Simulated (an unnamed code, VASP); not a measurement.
# B24N25 in VASP and in the unnamed code

```
B N
1.0
    -3.75475    2.17623    6.04508
     3.75475   -2.17623    6.04508
     3.78399    6.52869    0.00000
B N
24 25
Direct
  0.93069 0.02982 0.33187
  0.55044 0.97564 0.33180
  0.04450 0.44746 0.33177
  0.95729 0.05233 0.66563
  0.29054 0.20014 0.49958
  0.45160 0.54563 0.33184
  0.53917 0.94966 0.66477
  0.70918 0.30373 0.49994
  0.04504 0.44886 0.66703
  0.20039 0.79521 0.49732
  0.95728 0.05231 0.99805
  0.29397 0.19982 0.83179
  0.45080 0.54635 0.66535
  0.79504 0.68949 0.50591
  0.53921 0.94966 0.99880
  0.70566 0.30031 0.83184
  0.04501 0.44880 0.99651
  0.19889 0.79485 0.83184
  0.29058 0.20015 0.16401
  0.45080 0.54634 0.99833
  0.79336 0.70053 0.83176
  0.70915 0.30371 0.16375
  0.20037 0.79519 0.16635
  0.79506 0.68949 0.15761
  0.21059 0.28422 0.99710
  0.62109 0.38325 0.99800
  0.11705 0.87836 0.99851
  0.21149 0.28572 0.33179
  0.36828 0.62830 0.16513
  0.70900 0.78212 0.99837
  0.62311 0.38366 0.33184
  0.96049 0.52875 0.16352
  0.11609 0.87347 0.33183
  0.45256 0.03303 0.16171
  0.21060 0.28425 0.66649
  0.36831 0.62833 0.49854
  0.71684 0.77369 0.33175
  0.88009 0.14323 0.16182
  0.62110 0.38326 0.66569
  0.96052 0.52880 0.50001
  0.11704 0.87835 0.66516
  0.45248 0.03298 0.50187
  0.36589 0.62759 0.83184
  0.70896 0.78211 0.66516
  0.88015 0.14331 0.50188
  0.96051 0.53465 0.83177
  0.45851 0.03148 0.83179
  0.87360 0.13487 0.83184
  0.75384 0.95652 0.33188
```

Alike in both runs: functional PBE; k mesh 2 × 2 × 2; occupations gaussian, width 0.05 eV; collinear spin.

The unnamed code relaxed the structure, and its values are those at the end. VASP's run is a single point on that final structure, the one shown.

|  | VASP | unnamed code |
| --- | --- | --- |
| version | VASP 6.6.1 | unnamed code |
| potentials or method | VASP PAW PBE potentials, release 64 (B, N) | scalar-relativistic, plane waves, PAW |
| plane-wave cutoff (eV) | 520 | 420 |
| valence electrons in the cell | 197 | 197 |

|  | VASP | unnamed code | unnamed code less VASP |
| --- | --- | --- | --- |
| rms of the force components (eV/Å) | 0.015 | 0.005 | -0.0101 |
| net moment per atom (μB) | 0.02 | 0.02 | 0.000 |
| size of the moment on the site where the two differ most (μB) | 0.46 | 0.36 | -0.097 |

Site moments also hang on the region over which each program counts them. With one functional, cell and mesh, what is left measures potentials, basis and numerics.

The k mesh is coarse, so the values compare programs but aren't converged.

Cost of the runs:

|  | VASP | unnamed code |
| --- | --- | --- |
| wall time | not given | 142 s |
| run on | 1 MPI rank | 4 threads |
| processor | AMD EPYC 7R13 (Zen 3) | Arm Neoverse V2 |
| GPUs | 1 NVIDIA H100 GPU | none |
| launch command | `mpirun -np 1 vasp_std > vasp.out` | `dft run input.yaml --threads 4 --pin off --max-ram 10240MiB --backend cpu --events-out ev --progress --plain --runs-dir out` |

Each time is that of a single run on a host shared with other jobs, which can slow it. The unnamed code's time covers its whole relaxation, of 12 steps. The unnamed code was a development build.
